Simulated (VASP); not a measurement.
The system is Hf4Si4O15 (a cell with a defect).

```
CELL_PARAMETERS angstrom
6.64653 0.00000 0.00000
0.00000 6.64653 0.00000
0.00000 0.00000 6.01473
ATOMIC_POSITIONS crystal
Hf 0.99979 0.00202 0.99719
Hf 0.50493 0.50194 0.50883
Hf 0.99115 0.50182 0.23782
Hf 0.49873 0.00082 0.75355
Si 0.02944 0.50216 0.72898
Si 0.49886 0.00157 0.25347
Si 0.99826 0.00140 0.49876
Si 0.48999 0.50085 0.00749
O 0.00070 0.81675 0.31772
O 0.49028 0.31879 0.82248
O 0.68289 0.00228 0.07142
O 0.31587 0.00168 0.07066
O 0.82050 0.50219 0.56595
O 0.99979 0.18673 0.31813
O 0.49202 0.68404 0.82388
O 0.31222 0.50097 0.20022
O 0.81336 0.00071 0.68022
O 0.00190 0.68364 0.92746
O 0.49738 0.18565 0.43619
O 0.00518 0.31839 0.92439
O 0.49781 0.81639 0.43498
O 0.18275 0.00039 0.68055
O 0.67796 0.49950 0.18263
```

Base run:

| Property | Result |
| --- | --- |
| Program | VASP 6.6.1 |
| Functional | r2SCAN |
| Potentials or basis | VASP PAW PBE potentials, release 64 (Hf_pv, Si, O) |
| Cutoff | 580 eV |
| k mesh | 1 × 1 × 1, shifted |
| Occupations | fermi-dirac, width 0.01 eV |
| Spin | no spin polarisation |

Its results: band gap on the k mesh 3.81 eV; pressure -10.4 GPa; largest force 0.465 eV/Å.

Task: The run is repeated on the same cell with these changes: functional from r2SCAN to LDA; potentials or basis from VASP PAW PBE potentials, release 64 (Hf_pv, Si, O) to VASP PAW LDA potentials, release 64 (Hf_pv, Si, O); cutoff from 580 eV to 520 eV. What comes out?

Result: Band gap on the k mesh 3.28 eV; pressure -14.6 GPa; largest force 0.559 eV/Å.

Caveats: spin-orbit coupling is left out, which moves the levels of the heavy elements; the PAW data sets were made with another functional, which shifts forces and pressure a little (at least some runs).

A k mesh can miss the band edges.

Wall time of the runs with 23 atoms in the input: LDA single point, 2.9 min; r2SCAN single point, 11 min. They ran on one MPI rank of Intel Xeon 8481C. Launch command: `mpirun -np 1 vasp_std > vasp.out`. Each time covers all that its run computed. The hosts were shared with other jobs.
